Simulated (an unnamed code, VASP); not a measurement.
## Ta2Ru: VASP beside the unnamed code

File INCAR:

```
SYSTEM = Ta2Ru
PREC = Accurate
ENCUT = 600
EDIFF = 1E-6
ISMEAR = 0
SIGMA = 0.1
LREAL = .FALSE.
LASPH = .TRUE.
NELM = 100
ALGO = Fast
ISIF = 3
LWAVE = .FALSE.
LCHARG = .FALSE.
GGA = PE
IBRION = 2
NSW = 100
EDIFFG = -0.01
KPAR = 4
```

KPOINTS

```
regular mesh
0
G
  20 20 20
  0 0 0
```

File POSCAR:

```
Ta2Ru
1.0
   -1.6028452275      1.6028452275      4.8869731230
    1.6028452275     -1.6028452275      4.8869731230
    1.6028452275      1.6028452275     -4.8869731230
Ta Ru
2 1
Direct
    0.6625363915      0.6625363915      0.0000000000
    0.3374636085      0.3374636085      0.0000000000
    0.0000000000      0.0000000000      0.0000000000
```

Input for the unnamed code:

```yaml
crystal:
  lattice:
    - [-1.6028452275, 1.6028452275, 4.886973123]
    - [1.6028452275, -1.6028452275, 4.886973123]
    - [1.6028452275, 1.6028452275, -4.886973123]
  atoms:
    - { symbol: Ta, position: [0.6625363915, 0.6625363915, 0.0] }
    - { symbol: Ta, position: [0.3374636085, 0.3374636085, 0.0] }
    - { symbol: Ru, position: [0.0, 0.0, 0.0] }
basis:
  ecutwfc: 420
kpoints:
  mp_grid: { grid: [20, 20, 20] }
hamiltonian:
  xc: pbe
scf:
  occupations: { method: gaussian, width: 0.1 }
output:
  forces: true
  stress: true
  eigenvalues: true
  write_density: true
  write_potential: true
  elf: true
  volumetric_format: npy
relax:
  adjacent_minimum: "off"
  f_tol: 0.01
  max_steps: 80
  cell: { stress_tol: 0.05 }
```

Alike in both runs: task relaxation of cell and atoms; functional PBE; k mesh 20 × 20 × 20; occupations gaussian, width 0.1 eV; no spin polarisation.

|  | VASP | unnamed code |
| --- | --- | --- |
| version | VASP 6.6.1 | unnamed code |
| potentials or method | VASP PAW PBE potentials, release 64 (Ta_pv, Ru_pv) | scalar-relativistic, plane waves, PAW |
| plane-wave cutoff (eV) | 600 | 420 |
| valence electrons in the cell | 36 | 42 |

|  | VASP | unnamed code | unnamed code less VASP |
| --- | --- | --- | --- |
| gap on the k mesh at the Fermi level, each at its own relaxed structure (eV) | none | none | - |
| relaxed volume (Å³/atom) | 16.74 | 16.74 | -0.003 |
| relaxed length of the cell vector where the two differ most in proportion (Å) | 5.393 | 5.393 | +0.0003 |

A gap of «none» marks a metal or a gap that the smearing closes. VASP's potentials hold 36 valence electrons a cell and the unnamed code's 42, so a difference there can come from the potentials and not from the codes.

Neither program's run includes spin-orbit coupling.

Run times:

- unnamed code: 165 s of wall time on 1 thread of an AMD EPYC 7R43 (Zen 3), started by `dft run input.yaml --threads 1 --pin off --max-ram 2560MiB --backend cpu --events-out ev --progress --plain --runs-dir out`.

Each run was timed once on a shared host, so it is rough. The unnamed code's time covers its whole relaxation, of 4 steps. The unnamed code was a development build.
